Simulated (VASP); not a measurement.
# SrAlO in VASP: a series of runs, part 2 of 3

VASP 6.6.1. Earlier steps stand in the parts before.

## Step 3: Single point, PBE

This run uses another cell than the first one, of 22.24 Å³/atom.

INCAR

```
PREC     = Accurate       # precision mode
ENCUT    = 520            # plane-wave cutoff, eV
EDIFF    = 1E-6           # SCF threshold, eV
ISMEAR   = 0              # smearing method
SIGMA    = 0.1            # smearing width, eV
LREAL    = False          # projectors in reciprocal space
LASPH    = True           # aspherical terms in the spheres
NELM     = 100            # most SCF steps
ALGO     = Normal         # electronic algorithm
ISIF     = 2              # what is computed and relaxed
LWAVE    = False          # write WAVECAR
LCHARG   = True           # write CHGCAR
GGA      = PE             # functional
LELF     = True           # ELF
LVHAR    = True         
NBANDS   = 28             # bands
```

KPOINTS

```
regular mesh
0
Gamma
  10 10 4
```

POSCAR

```
SrAlO
1.0
    3.5938004315      0.0000000000      0.0000000000
    0.0000000000      3.5938004315      0.0000000000
    0.0000000000      0.0000000000     10.3334374319
Sr Al O
2 2 2
Direct
    0.5000000000      0.0000000000      0.6686968207
    0.0000000000      0.5000000000      0.3313031793
    0.5000000000      0.0000000000      0.0799735289
    0.0000000000      0.5000000000      0.9200264711
    0.5000000000      0.5000000000      0.0000000000
    0.0000000000      0.0000000000      0.0000000000
```

Potentials or basis: VASP PAW PBE potentials, release 64 (Sr_sv, Al, O).

On the command line:

```
$ cat potpaw_PBE.64/Sr_sv/POTCAR potpaw_PBE.64/Al/POTCAR potpaw_PBE.64/O/POTCAR > POTCAR
$ mpirun -np 1 vasp_std > vasp.out
```

OUTCAR:

```text
PREC = Accurate
   ENCUT = 520
   EDIFF = 1E-6
   ISMEAR = 0
   LREAL = False
   LASPH = True
   NELM = 100
   ISIF = 2
   GGA = PE

 ion  position               nearest neighbor table
   1  0.500  0.000  0.669-   4 3.63   4 3.63   4 3.63   4 3.63   2 4.31   2 4.31   2 4.31   2 4.31

   2  0.000  0.500  0.331-   3 3.63   3 3.63   3 3.63   3 3.63   1 4.31   1 4.31   1 4.31   1 4.31

   3  0.500  0.000  0.080-   5 1.98   6 1.98   5 1.98   6 1.98   4 3.03   4 3.03   4 3.03   4 3.03
                             2 3.63   2 3.63   2 3.63   2 3.63
   4  0.000  0.500  0.920-   5 1.98   6 1.98   6 1.98   5 1.98   3 3.03   3 3.03   3 3.03   3 3.03
                             1 3.63   1 3.63   1 3.63   1 3.63
   5  0.500  0.500  0.000-   3 1.98   4 1.98   3 1.98   4 1.98
   6  0.000  0.000  0.000-   3 1.98   4 1.98   4 1.98   3 1.98

  LATTYP: Found a simple tetragonal cell.
 ALAT       =     3.5938004315
 C/A-ratio  =     2.8753509353

  Lattice vectors:

 A1 = (   3.5938004315,   0.0000000000,   0.0000000000)
 A2 = (   0.0000000000,   3.5938004315,   0.0000000000)
 A3 = (   0.0000000000,   0.0000000000,  10.3334374319)

Analysis of symmetry for initial positions (statically):
=====================================================================
 Subroutine PRICEL returns:
 Original cell was already a primitive cell.

 Routine SETGRP: Setting up the symmetry group for a
 simple tetragonal supercell.

 Subroutine GETGRP returns: Found 16 space group operations
 (whereof  8 operations were pure point group operations)
 out of a pool of 16 trial point group operations.

The static configuration has the point symmetry D_2d.
 The point group associated with its full space group is D_4h.

Analysis of symmetry for dynamics (positions and initial velocities):
=====================================================================
 Subroutine PRICEL returns:
 Original cell was already a primitive cell.

 Routine SETGRP: Setting up the symmetry group for a
 simple tetragonal supercell.

 Subroutine GETGRP returns: Found 16 space group operations
 (whereof  8 operations were pure point group operations)
 out of a pool of 16 trial point group operations.

The dynamic configuration has the point symmetry D_2d.
 The point group associated with its full space group is D_4h.

 Subroutine INISYM returns: Found 16 space group operations
 (whereof  8 operations are pure point group operations),
 and found     1 'primitive' translations

----------------------------------------------------------------------------------------

                                     Primitive cell

  volume of cell :     133.4605

  direct lattice vectors                    reciprocal lattice vectors
     3.593800432  0.000000000  0.000000000     0.278256965  0.000000000  0.000000000
     0.000000000  3.593800432  0.000000000     0.000000000  0.278256965  0.000000000
     0.000000000  0.000000000 10.333437432     0.000000000  0.000000000  0.096773219

  length of vectors
     3.593800432  3.593800432 10.333437432     0.278256965  0.278256965  0.096773219

  position of ions in fractional coordinates (direct lattice)
     0.500000000  0.000000000  0.668696821
     0.000000000  0.500000000  0.331303179
[... 42 lines left out ...]
  0.000000  0.000000  0.000000      1.000000
  0.100000  0.000000  0.000000      4.000000
  0.200000  0.000000  0.000000      4.000000
  0.300000  0.000000  0.000000      4.000000
  0.400000  0.000000  0.000000      4.000000
  0.500000  0.000000  0.000000      2.000000
[... 16 lines left out ...]
  0.100000  0.000000  0.250000      8.000000
  0.200000  0.000000  0.250000      8.000000
 [... further k-points ...]
   k-points           NKPTS =     63   k-points in BZ     NKDIM =     63   number of bands    NBANDS=     28
   number of dos      NEDOS =    301   number of ions     NIONS =      6
   total plane-waves  NPLWV =  62720
   dimension x,y,z NGX =    28 NGY =   28 NGZ =   80
   dimension x,y,z NGXF=    56 NGYF=   56 NGZF=  160
   ions per type =               2   2   2
   NGX,Y,Z   is equivalent  to a cutoff of  12.95, 12.95, 12.87 a.u.
   NGXF,Y,Z  is equivalent  to a cutoff of  25.91, 25.91, 25.74 a.u.
 SYSTEM =  unknown system
   PREC   = accura    normal or accurate (medium, high low for compatibility)
   ISTART =      0    job   : 0-new  1-cont  2-samecut
   ICHARG =      2    charge: 1-file 2-atom 10-const
   ISPIN  =      1    spin polarized calculation?
   LNONCOLLINEAR =      F non collinear calculations
   LSORBIT =      F    spin-orbit coupling
   LASPH  =      T    aspherical Exc in radial PAW
   ENCUT  =  520.0 eV  38.22 Ry    6.18 a.u.   6.68  6.68 19.21*2*pi/ulx,y,z
   NELM   =    100;   NELMIN=  2; NELMDL= -5     # of ELM steps
   EDIFF  = 0.1E-05   stopping-criterion for ELM
   LREAL  =      F    real-space projection
   EDIFFG = 0.1E-04   stopping-criterion for IOM
   NSW    =      0    number of steps for IOM
   IBRION =     -1    ionic relax: 0-MD 1-quasi-New 2-CG
   NFREE  =      0    steps in history (QN), initial steepest desc. (CG)
   ISIF   =      2    stress and relaxation
   ISYM   =      2    0-nonsym 1-usesym 2-fastsym
   POTIM  = 0.5000    time-step for ionic-motion
   TEBEG  =    0.0;   TEEND  =   0.0 temperature during run
   PSTRESS=    0.0 pullay stress
   NELECT =      38.0000    total number of electrons
   NUPDOWN=      -1.0000    fix difference up-down
   EMIN   =  10.00;   EMAX   =-10.00  energy-range for DOS
   EFERMI =   0.00;   METHOD = LEGACY
   ISMEAR =     0;   SIGMA  =   0.10  broadening in eV -4-tet -1-fermi 0-gaus
   EFERMI_NEDOS =   21; number of points for ismear=-14 and -15
   IALGO  =     38    algorithm
   IMIX   =      4    mixing-type and parameters
     AMIX     =   0.40;   BMIX     =  1.00
     AMIX_MAG =   1.60;   BMIX_MAG =  1.00
  volume/ion in A,a.u.               =      22.24       150.11
  Fermi-wavevector in a.u.,A,eV,Ry     =   1.077007  2.035248 15.781992  1.159944
  Thomas-Fermi vector in A             =   2.212907
   LORBIT       =      0    0 simple, 1 ext, 2 COOP (PROOUT), +10 PAW based schemes
   GGA     = PE    functional components
   LHFCALC =     F    Hartree Fock is set to
   AEXX    =    0.0000 exact exchange contribution
   IVDW    =     0    specifies the selected vdW correction
   LEPSILON=     F    determine dielectric tensor
   LRPA    =     F    only Hartree local field effects (RPA)
 non-spin polarized calculation
 Gauss-broadening in eV      SIGMA  =   0.10
  energy-cutoff  :      520.00
  volume of cell :      133.46
 maximum number of plane-waves:      3636
 NGX is ok and might be reduce to    28
   NGX = 13   NGY = 13   NGZ = 39

 number of electron      38.0000014 magnetization

 Free energy of the ion-electron system (eV)
  ---------------------------------------------------
  ext. energy  EPLUGINS =         0.00000000
  ---------------------------------------------------
  free energy    TOTEN  =       -29.33231722 eV

  energy without entropy =      -29.32797542  energy(sigma->0) =      -29.33014632

 E-fermi :   4.3409     XC(G=0):  -8.9159

 val. band max:        4.3303198451   @ k =   0.1000   0.1000   0.5000
 cond. band min:       4.3786322023   @ k =   0.4000   0.4000   0.0000
 fundamental gap:      0.0483123572
 Fermi energy:         4.3409352656

 k-point     1 :       0.0000    0.0000    0.0000
  band No.  band energies     occupation
      1     -32.0044      2.00000
      2     -31.9963      2.00000
      3     -17.5394      2.00000
      4     -15.1108      2.00000
      5     -14.0576      2.00000
      6     -13.9479      2.00000
[... 733 lines left out ...]
     27       8.3202      0.00000
     28       8.6173      0.00000

 [... further k-points ...]

------------------------ aborting loop because EDIFF is reached ----------------------------------------

  FORCE on cell =-STRESS in cart. coord.  units (eV):
  Direction    XX          YY          ZZ          XY          YZ          ZX
  --------------------------------------------------------------------------------------
  -------------------------------------------------------------------------------------
  Total        0.0110296      0.0110296      0.0007550      0.0000000      0.0000000      0.0000000
  in kB        0.1324093      0.1324093      0.0090638      0.0000000      0.0000000      0.0000000
  external PRESSURE =       0.0912942 kB  Pullay stress =       0.0000000 kB

 VOLUME and BASIS-vectors are now :
 -----------------------------------------------------------------------------
  energy-cutoff  :      520.00
  volume of cell :      133.46
      direct lattice vectors                 reciprocal lattice vectors
     3.593800432  0.000000000  0.000000000     0.278256965  0.000000000  0.000000000
     0.000000000  3.593800432  0.000000000     0.000000000  0.278256965  0.000000000
     0.000000000  0.000000000 10.333437432     0.000000000  0.000000000  0.096773219

 POSITION                                       TOTAL-FORCE (eV/Angst)
 -----------------------------------------------------------------------------------
      1.79690      0.00000      6.90994        -0.000000      0.000000      0.000353
      0.00000      1.79690      3.42350        -0.000000     -0.000000     -0.000353
      1.79690      0.00000      0.82640        -0.000000     -0.000000     -0.000357
      0.00000      1.79690      9.50704        -0.000000     -0.000000      0.000357
      1.79690      1.79690      0.00000         0.000000     -0.000000      0.000000
      0.00000      0.00000      0.00000        -0.000000      0.000000      0.000000
 -----------------------------------------------------------------------------------
    total drift:                                0.000000      0.000000     -0.000000

  FREE ENERGIE OF THE ION-ELECTRON SYSTEM (eV)
  ---------------------------------------------------
  free  energy   TOTEN  =       -29.3323172247 eV

  energy  without entropy=      -29.3279754161  energy(sigma->0) =      -29.33014632
```

It took 5.4 min on 1 thread of Intel Xeon 8259CL, shared host; peak memory 0.38 GiB.

What came out:

| Property | Result |
| --- | --- |
| Free energy | -29.3323 eV |
| Pressure | 0.0 GPa |
| Band gap on the k mesh | zero (bands 19 and 20 overlap by 1.47 eV) |

(Continued in part 3 of 3.)
